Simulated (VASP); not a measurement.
# B (P1) in VASP: single point with PBE

Aim: the single point of B with PBE.

Program: VASP 6.6.1. These are calculated values, not measurements. Logs are shortened: lines on timing, memory, paths and dates and some standing lists are left out, and cuts for length are marked.

## 1. The cell of the first run

The typed cell holds 12 atoms: a = 3.130 Å, b = 3.169 Å, c = 7.879 Å, α = 92.48°, β = 90.97°, γ = 94.21°.

## 2. Single point, PBE

INCAR reads:

```
PREC     = Accurate       # precision mode
ENCUT    = 520            # plane-wave cutoff, eV
EDIFF    = 1E-6           # SCF threshold, eV
ISMEAR   = 0              # smearing method
SIGMA    = 0.2            # smearing width, eV
LREAL    = False          # projectors in reciprocal space
LASPH    = True           # aspherical terms in the spheres
NELM     = 80             # most SCF steps
ALGO     = Normal         # electronic algorithm
ISIF     = 2              # what is computed and relaxed
LWAVE    = False          # write WAVECAR
LCHARG   = True           # write CHGCAR
GGA      = PE             # functional
LELF     = True           # ELF
LVHAR    = True         
NBANDS   = 30             # bands
```

KPOINTS reads:

```
Automatic mesh
0
Gamma
  6 6 4
```

POSCAR reads:

```
B
1.0
   -3.1273412466      0.0303740740      0.1176969452
    0.1143946162      0.0782004169     -3.1660439592
    0.0621730364     -7.8770286005      0.1490844359
B
12
Direct
    0.6273790180      0.1327609229      0.8110713120
    0.8868857483     -0.1365587167      0.2927212890
    0.1318134951      0.9544019139      0.7137701895
    0.3769728222      1.0641903703      0.1939474311
   -0.1510797080      0.6645564618      0.8714672637
    1.1268475296      0.3640359503      0.3608712665
    0.8872525162      0.4296234996      0.6466369431
    1.1046607017      0.5525597477      0.1317335911
    0.3666809215      0.8340431569      0.9617366205
    0.4242419359      0.6324449642      0.5336570879
    0.6039264871      0.3701335854      1.0317600374
    0.6144185323      0.1378081438      0.4506269679
```

Potentials or basis: VASP PAW PBE potentials, release 64 (B).

Run with:

```console
> cat potpaw_PBE.64/B/POTCAR > POTCAR
> mpirun -np 1 vasp_std > vasp.out
```

OUTCAR:

```text
PREC = Accurate
   ENCUT = 520
   EDIFF = 1E-6
   ISMEAR = 0
   LREAL = False
   LASPH = True
   NELM = 80
   ISIF = 2
   GGA = PE

 ion  position               nearest neighbor table
   1  0.627  0.133  0.811-   9 1.73   3 1.76   5 1.76   7 1.80   5 1.82  11 1.87   3 1.88
   2  0.887  0.863  0.293-   8 1.75  12 1.76   6 1.76   4 1.82   6 1.90   4 1.93
   3  0.132  0.954  0.714-   1 1.76   5 1.79   7 1.83   7 1.83   1 1.88  10 1.99   9 2.14
   4  0.377  0.064  0.194-  11 1.76   6 1.81   2 1.82   8 1.82   8 1.90   2 1.93   9 1.94  12 2.14

   5  0.849  0.665  0.871-  11 1.76   1 1.76   3 1.79   9 1.79   9 1.79   1 1.82   7 1.90
   6  0.127  0.364  0.361-   2 1.76  10 1.78   4 1.81  12 1.87  12 1.87   2 1.90   8 1.93
   7  0.887  0.430  0.647-   1 1.80   3 1.83   3 1.83  10 1.86   5 1.90  12 1.92  10 1.99
   8  0.105  0.553  0.132-   2 1.75  11 1.79   9 1.82   4 1.82  11 1.88   4 1.90   6 1.93
   9  0.367  0.834  0.962-   1 1.73   5 1.79   5 1.79  11 1.80   8 1.82  11 1.86   4 1.94   3 2.14

  10  0.424  0.632  0.534-   6 1.78  12 1.82  12 1.82   7 1.86   3 1.99   7 1.99
  11  0.604  0.370  0.032-   5 1.76   4 1.76   8 1.79   9 1.80   9 1.86   1 1.87   8 1.88
  12  0.614  0.138  0.451-   2 1.76  10 1.82  10 1.82   6 1.87   6 1.87   7 1.92   4 2.14

  LATTYP: Found a triclinic cell.
 ALAT       =     3.1297026101
 B/A-ratio  =     1.4744379554
 C/A-ratio  =     3.6376633706
 COS(alpha) =     0.0032119228
 COS(beta)  =     0.4972603885
 COS(gamma) =     0.7286331057

  Lattice vectors:

 A1 = (   3.1273412466,  -0.0303740740,  -0.1176969452)
 A2 = (   3.2417358628,   0.0478263429,  -3.2837409044)
 A3 = (   5.9637202244,   7.6598796187,   5.9476095921)

Analysis of symmetry for initial positions (statically):
=====================================================================
 Subroutine PRICEL returns:
 Original cell was already a primitive cell.

 Routine SETGRP: Setting up the symmetry group for a
 triclinic supercell.

 Subroutine GETGRP returns: Found  1 space group operations
 (whereof  1 operations were pure point group operations)
 out of a pool of  2 trial point group operations.

The static configuration has the point symmetry C_1 .

Analysis of symmetry for dynamics (positions and initial velocities):
=====================================================================
 Subroutine PRICEL returns:
 Original cell was already a primitive cell.

 Routine SETGRP: Setting up the symmetry group for a
 triclinic supercell.

 Subroutine GETGRP returns: Found  1 space group operations
 (whereof  1 operations were pure point group operations)
 out of a pool of  2 trial point group operations.

The dynamic configuration has the point symmetry C_1 .

 Subroutine INISYM returns: Found  1 space group operations
 (whereof  1 operations are pure point group operations),
 and found     1 'primitive' translations

----------------------------------------------------------------------------------------

                                     Primitive cell

  volume of cell :      77.8432

  direct lattice vectors                    reciprocal lattice vectors
    -3.127341247  0.030374074  0.117696945    -0.320225123 -0.002747792 -0.011638154
     0.114394616  0.078200417 -3.166043959    -0.011968034 -0.006083450 -0.316434269
     0.062173036 -7.877028601  0.149084436    -0.001353613 -0.127022414 -0.003186327

  length of vectors
     3.129702610  3.169074910  7.878684613     0.320448321  0.316718943  0.127069582

  position of ions in fractional coordinates (direct lattice)
     0.627379018  0.132760923  0.811071312
     0.886885748  0.863441283  0.292721289
     0.131813495  0.954401914  0.713770190
     0.376972822  0.064190370  0.193947431
     0.848920292  0.664556462  0.871467264
     0.126847530  0.364035950  0.360871266
     0.887252516  0.429623500  0.646636943
     0.104660702  0.552559748  0.131733591
     0.366680921  0.834043157  0.961736620
     0.424241936  0.632444964  0.533657088
     0.603926487  0.370133585  0.031760037
     0.614418532  0.137808144  0.450626968

  ion indices of the primitive-cell ions
   primitive index   ion index
                 1           1
                 2           2
                 3           3
                 4           4
                 5           5
                 6           6
                 7           7
                 8           8
                 9           9
                10          10
                11          11
                12          12

----------------------------------------------------------------------------------------

 KPOINTS: Automatic mesh

Automatic generation of k-mesh.
 Grid dimensions read from file:
 generate k-points for:    6    6    4

 Generating k-lattice:

  Cartesian coordinates                     Fractional coordinates (reciprocal lattice)
    -0.053370854 -0.000457965 -0.001939692     0.166666667  0.000000000 -0.000000000
    -0.001994672 -0.001013908 -0.052739045     0.000000000  0.166666667  0.000000000
    -0.000338403 -0.031755604 -0.000796582    -0.000000000  0.000000000  0.250000000

  Length of vectors
     0.053408054  0.052786491  0.031767396

  Shift w.r.t. Gamma in fractional coordinates (k-lattice)
     0.000000000  0.000000000  0.000000000

 Subroutine IBZKPT returns following result:
 ===========================================

 Found     76 irreducible k-points:

 Following reciprocal coordinates:
            Coordinates               Weight
  0.000000  0.000000  0.000000      1.000000
  0.166667  0.000000  0.000000      2.000000
  0.333333  0.000000  0.000000      2.000000
  0.500000  0.000000  0.000000      1.000000
 -0.000000  0.166667  0.000000      2.000000
  0.166667  0.166667  0.000000      2.000000
[... 16 lines left out ...]
  0.333333  0.000000  0.250000      2.000000
  0.500000  0.000000  0.250000      2.000000
 [... further k-points ...]
   k-points           NKPTS =     76   k-points in BZ     NKDIM =     76   number of bands    NBANDS=     30
   number of dos      NEDOS =    301   number of ions     NIONS =     12
   total plane-waves  NPLWV =  34560
   dimension x,y,z NGX =    24 NGY =   24 NGZ =   60
   dimension x,y,z NGXF=    48 NGYF=   48 NGZF=  120
   ions per type =              12
   NGX,Y,Z   is equivalent  to a cutoff of  12.75, 12.59, 12.66 a.u.
   NGXF,Y,Z  is equivalent  to a cutoff of  25.50, 25.18, 25.32 a.u.
 SYSTEM =  unknown system
   PREC   = accura    normal or accurate (medium, high low for compatibility)
   ISTART =      0    job   : 0-new  1-cont  2-samecut
   ICHARG =      2    charge: 1-file 2-atom 10-const
   ISPIN  =      1    spin polarized calculation?
   LNONCOLLINEAR =      F non collinear calculations
   LSORBIT =      F    spin-orbit coupling
   LASPH  =      T    aspherical Exc in radial PAW
   ENCUT  =  520.0 eV  38.22 Ry    6.18 a.u.   5.82  5.89 14.65*2*pi/ulx,y,z
   NELM   =     80;   NELMIN=  2; NELMDL= -5     # of ELM steps
   EDIFF  = 0.1E-05   stopping-criterion for ELM
   LREAL  =      F    real-space projection
   EDIFFG = 0.1E-04   stopping-criterion for IOM
   NSW    =      0    number of steps for IOM
   IBRION =     -1    ionic relax: 0-MD 1-quasi-New 2-CG
   NFREE  =      0    steps in history (QN), initial steepest desc. (CG)
   ISIF   =      2    stress and relaxation
   ISYM   =      2    0-nonsym 1-usesym 2-fastsym
   POTIM  = 0.5000    time-step for ionic-motion
   TEBEG  =    0.0;   TEEND  =   0.0 temperature during run
   PSTRESS=    0.0 pullay stress
   NELECT =      36.0000    total number of electrons
   NUPDOWN=      -1.0000    fix difference up-down
   EMIN   =  10.00;   EMAX   =-10.00  energy-range for DOS
   EFERMI =   0.00;   METHOD = LEGACY
   ISMEAR =     0;   SIGMA  =   0.20  broadening in eV -4-tet -1-fermi 0-gaus
   EFERMI_NEDOS =   21; number of points for ismear=-14 and -15
   IALGO  =     38    algorithm
   IMIX   =      4    mixing-type and parameters
     AMIX     =   0.40;   BMIX     =  1.00
     AMIX_MAG =   1.60;   BMIX_MAG =  1.00
  volume/ion in A,a.u.               =       6.49        43.78
  Fermi-wavevector in a.u.,A,eV,Ry     =   1.266005  2.392402 21.806986  1.602768
  Thomas-Fermi vector in A             =   2.399228
   LORBIT       =      0    0 simple, 1 ext, 2 COOP (PROOUT), +10 PAW based schemes
   GGA     = PE    functional components
   LHFCALC =     F    Hartree Fock is set to
   AEXX    =    0.0000 exact exchange contribution
   IVDW    =     0    specifies the selected vdW correction
   LEPSILON=     F    determine dielectric tensor
   LRPA    =     F    only Hartree local field effects (RPA)
 non-spin polarized calculation
 Gauss-broadening in eV      SIGMA  =   0.20
  energy-cutoff  :      520.00
  volume of cell :       77.84
 maximum number of plane-waves:      2115
   NGX = 11   NGY = 11   NGZ = 29

 number of electron      36.0000000 magnetization

 Free energy of the ion-electron system (eV)
  ---------------------------------------------------
  ext. energy  EPLUGINS =         0.00000000
  ---------------------------------------------------
  free energy    TOTEN  =       -75.92869951 eV

  energy without entropy =      -75.89968919  energy(sigma->0) =      -75.91419435

 E-fermi :   8.1658     XC(G=0): -12.3343

 val. band max:        8.1577513645   @ k =   0.1667   0.5000   0.2500
 cond. band min:       8.1781076733   @ k =   0.1667   0.1667   0.0000
 fundamental gap:      0.0203563088
 Fermi energy:         8.1657980167

 k-point     1 :       0.0000    0.0000    0.0000
  band No.  band energies     occupation
      1      -9.2800      2.00000
      2      -7.4932      2.00000
      3      -6.7737      2.00000
      4      -2.0326      2.00000
      5      -1.7419      2.00000
      6       0.9379      2.00000
[... 22 lines left out ...]
     29      15.3772      0.00000
     30      16.2990      0.00000
[... 728 lines left out ...]
  band No.  band energies     occupation
      1      -6.6769      2.00000
      2      -6.2636      2.00000
      3      -5.1072      2.00000
      4      -4.4707      2.00000
      5      -3.2123      2.00000
      6      -2.5825      2.00000
[... 22 lines left out ...]
     29      15.3601      0.00000
     30      15.6962      0.00000

 [... further k-points ...]

------------------------ aborting loop because EDIFF is reached ----------------------------------------

  FORCE on cell =-STRESS in cart. coord.  units (eV):
  Direction    XX          YY          ZZ          XY          YZ          ZX
  --------------------------------------------------------------------------------------
  -------------------------------------------------------------------------------------
  Total        0.0084207     -0.0154180     -0.0349612     -0.0110607     -0.0124288     -0.0018803
  in kB        0.1733150     -0.3173348     -0.7195755     -0.2276525     -0.2558108     -0.0387013
  external PRESSURE =      -0.2878651 kB  Pullay stress =       0.0000000 kB

 VOLUME and BASIS-vectors are now :
 -----------------------------------------------------------------------------
  energy-cutoff  :      520.00
  volume of cell :       77.84
      direct lattice vectors                 reciprocal lattice vectors
    -3.127341247  0.030374074  0.117696945    -0.320225123 -0.002747792 -0.011638154
     0.114394616  0.078200417 -3.166043959    -0.011968034 -0.006083450 -0.316434269
     0.062173036 -7.877028601  0.149084436    -0.001353613 -0.127022414 -0.003186327

 POSITION                                       TOTAL-FORCE (eV/Angst)
 -----------------------------------------------------------------------------------
     -1.89641     -6.35939     -0.22557         0.004174      0.005095     -0.003929
     -2.65662     -2.21131     -2.58567         0.006228      0.003726     -0.005308
     -0.25867     -5.54375     -2.89975         0.000480      0.003984     -0.001109
     -1.15952     -1.51126     -0.12995        -0.004022      0.001315      0.002127
     -2.52466     -6.78682     -1.87418        -0.004537     -0.009529      0.002221
     -0.33262     -2.81027     -1.08382         0.003254     -0.002829      0.003246
     -2.68539     -5.03303     -1.15938        -0.000884      0.000813      0.004919
     -0.25591     -0.99128     -1.71747        -0.003430      0.011763     -0.001701
     -0.99153     -7.49927     -2.45408         0.003497     -0.006999      0.001659
     -1.22122     -4.14129     -1.87286         0.000720     -0.001244     -0.005573
     -1.84437     -0.20289     -1.09604         0.003289     -0.001795      0.002259
     -1.87772     -3.52016     -0.29681        -0.008769     -0.004301      0.001189
 -----------------------------------------------------------------------------------
    total drift:                                0.000004      0.000035     -0.000002

  FREE ENERGIE OF THE ION-ELECTRON SYSTEM (eV)
  ---------------------------------------------------
  free  energy   TOTEN  =       -75.9286995066 eV

  energy  without entropy=      -75.8996891858  energy(sigma->0) =      -75.91419435
```

It took 96 s on 1 thread of AMD EPYC 9R45 (Zen 5), shared host; peak memory 0.22 GiB.

What came out:

```yaml
Free_energy: -75.9287 eV
Pressure: 0.0 GPa
Largest_force: 0.012 eV/Å
Band_gap_on_the_k_mesh: zero (bands 18 and 19 overlap by 2.70 eV)
```

Forces in eV/Å, atoms in the order of the input:
```
B    0.004  0.005 -0.004
B    0.006  0.004 -0.005
B    0.000  0.004 -0.001
B   -0.004  0.001  0.002
B   -0.005 -0.010  0.002
B    0.003 -0.003  0.003
B   -0.001  0.001  0.005
B   -0.003  0.012 -0.002
B    0.003 -0.007  0.002
B    0.001 -0.001 -0.006
B    0.003 -0.002  0.002
B   -0.009 -0.004  0.001
```

The gap in the log of VASP goes by the Fermi energy; the results here count the filled bands.